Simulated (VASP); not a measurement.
A run of VASP 6.6.1 is set up as follows.

INCAR

```
  PREC = Accurate
  ENCUT = 520
  EDIFF = 1E-7
  ISMEAR = 0
  SIGMA = 0.02
  LREAL = False
  LASPH = True
  NELM = 100
  ALGO = Normal
  ISIF = 2
  LWAVE = False
  LCHARG = False
  GGA = PS
  NBANDS = 35
```

Contents of KPOINTS:

```
regular mesh
0
Gamma
  12 12 2
```

File POSCAR:

```
WS2
1.0
    3.1459719265      0.0000000000      0.0000000000
   -1.5729859633      2.7244916079      0.0000000000
    0.0000000000      0.0000000000     12.7091581476
W S
2 4
Direct
    0.6666666667      0.3333333333      0.2500000000
    0.3333333333      0.6666666667      0.7500000000
    0.6666666667      0.3333333333      0.6266567455
    0.3333333333      0.6666666667      0.3733432545
    0.6666666667      0.3333333333      0.8733432545
    0.3333333333      0.6666666667      0.1266567455
```

Potentials or basis: VASP PAW PBE potentials, release 64 (W_sv, S).

The run is started by

```bash
$ cat potpaw_PBE.64/W_sv/POTCAR potpaw_PBE.64/S/POTCAR > POTCAR
$ mpirun -np 1 vasp_std > vasp.out
```

(1) Estimate the band gap on the k mesh.

(2) Predict the pressure.

(3) Predict the largest force.

Results:

(1) 1.12 eV (least direct gap 1.87 eV).

(2) 0.1 GPa.

(3) 0.023 eV/Å.

Caveat: the PAW data sets were made with another functional, which shifts forces and pressure a little; spin-orbit coupling is left out, which moves the levels of the heavy elements; this functional lacks dispersion, which binds layers or chains, so the pressure and a relaxed spacing across them are unreliable.

Timing: the PBEsol single point behind this (6 atoms in its input) took 72 s of wall time on one MPI rank of AMD EPYC 9R45 (Zen 5). The host was shared with other jobs.
